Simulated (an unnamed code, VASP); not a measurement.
# Hf2N in VASP and in the unnamed code

```xyz
6
Lattice="5.2955 0.0000 0.0000 0.0000 5.2955 0.0000 0.0000 0.0000 3.2274" Properties=species:S:1:pos:R:3 pbc="T T T"
Hf    1.7414    1.3879    0.0000
Hf    3.5541    3.9077    0.0000
Hf    4.3892    1.2599    1.6137
Hf    0.9064    4.0356    1.6137
N     0.0000    0.0000    0.0000
N     2.6478    2.6478    1.6137
```

Change from the starting cell: mode 4 (21.0 1/cm) frozen in, largest displacement +0.250 Å.

Alike in both runs: task single point; functional PBEsol; k mesh 10 × 10 × 14; occupations gaussian, width 0.15 eV; no spin polarisation.

|  | VASP | unnamed code |
| --- | --- | --- |
| version | VASP 6.6.1 | unnamed code |
| potentials or method | VASP PAW PBE potentials, release 64 (Hf_pv, N) | scalar-relativistic, plane waves, PAW |
| plane-wave cutoff (eV) | 520 | 420 |
| valence electrons in the cell | 50 | 114 |

```tsv
	VASP	unnamed code	unnamed code less VASP
gap on the k mesh at the Fermi level (eV)	none	none	-
pressure (GPa)	-2.0	-1.0	+0.99
traceless stress, the component that is largest in VASP (GPa)	7.83	7.79	-0.043
rms of the force components (eV/Å)	0.216	0.208	-0.0079
```

VASP's potentials were made for PBE, not for PBEsol. Atom by atom the forces differ by 0.008 eV/Å (rms over components). A gap of «none» marks a metal or a gap that the smearing closes. VASP's potentials hold 50 valence electrons a cell and the unnamed code's 114, so a difference there can come from the potentials and not from the codes.

Spin-orbit coupling is off throughout.

Cost of the runs:

|  | VASP | unnamed code |
| --- | --- | --- |
| wall time | not given | 29 s |
| run on | 1 core | 2 threads |
| processor | Intel Xeon 6975P-C (Granite Rapids) | Intel Xeon Platinum 8488C (Sapphire Rapids) |
| launch command | `mpirun -np 1 vasp_std > vasp.out` | `dft run input.yaml --threads 2 --pin off --max-ram 5120MiB --backend cpu --events-out ev --progress --plain --runs-dir out` |

Each run was timed once on a shared host, so it is rough. A time includes anything else that the run computed. The unnamed code was a development build. These times show the scale of the cost.
